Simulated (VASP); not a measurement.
Input of a VASP 6.6.1 run:

INCAR

```
PREC     = Accurate       # precision mode
ENCUT    = 500            # plane-wave cutoff, eV
EDIFF    = 1E-6           # SCF threshold, eV
ISMEAR   = 0              # smearing method
SIGMA    = 0.01           # smearing width, eV
LREAL    = F              # projectors in reciprocal space
LASPH    = T              # aspherical terms in the spheres
NELM     = 120            # most SCF steps
ALGO     = Normal         # electronic algorithm
ISIF     = 2              # what is computed and relaxed
LWAVE    = F              # write WAVECAR
LCHARG   = T              # write CHGCAR
GGA      = PE             # functional
LELF     = T              # ELF
LVHAR    = T            
NBANDS   = 24             # bands
GGA_COMPAT= F
```

File KPOINTS:

```
regular mesh
0
Gamma
  4 4 2
```

The input POSCAR:

```
NaTlS2
1.0
    4.1044901769      0.0000000000      0.0000000000
    0.0000000000      4.1044901769      0.0000000000
    0.0000000000      0.0000000000      6.6389352700
Na S Tl
1 2 1
Direct
    0.0000000000      0.0000000000      0.0000000000
    0.0000000000      0.5000000000      0.2708669251
    0.5000000000      0.0000000000      0.7291330749
    0.5000000000      0.5000000000      0.5000000000
```

Potentials or basis: VASP PAW PBE potentials, release 64 (Na_pv, S, Tl_d).

Run with:

```sh
$ cat potpaw_PBE.64/Na_pv/POTCAR potpaw_PBE.64/S/POTCAR potpaw_PBE.64/Tl_d/POTCAR > POTCAR
$ mpirun -np 1 vasp_std > vasp.out
```

(1) Estimate the pressure.

(2) What does it give for the band gap on the k mesh?

Answers

(1) 1.3 GPa.

(2) 0.80 eV.

Caveat: the k points lie up to 0.47 Å⁻¹ apart; spin-orbit coupling is left out, which moves the levels of the heavy elements.

The PBE single point behind this (4 atoms in its input) took 24 s of wall time on one MPI rank of Intel Xeon (Emerald Rapids). The host was shared, so the time is rough.
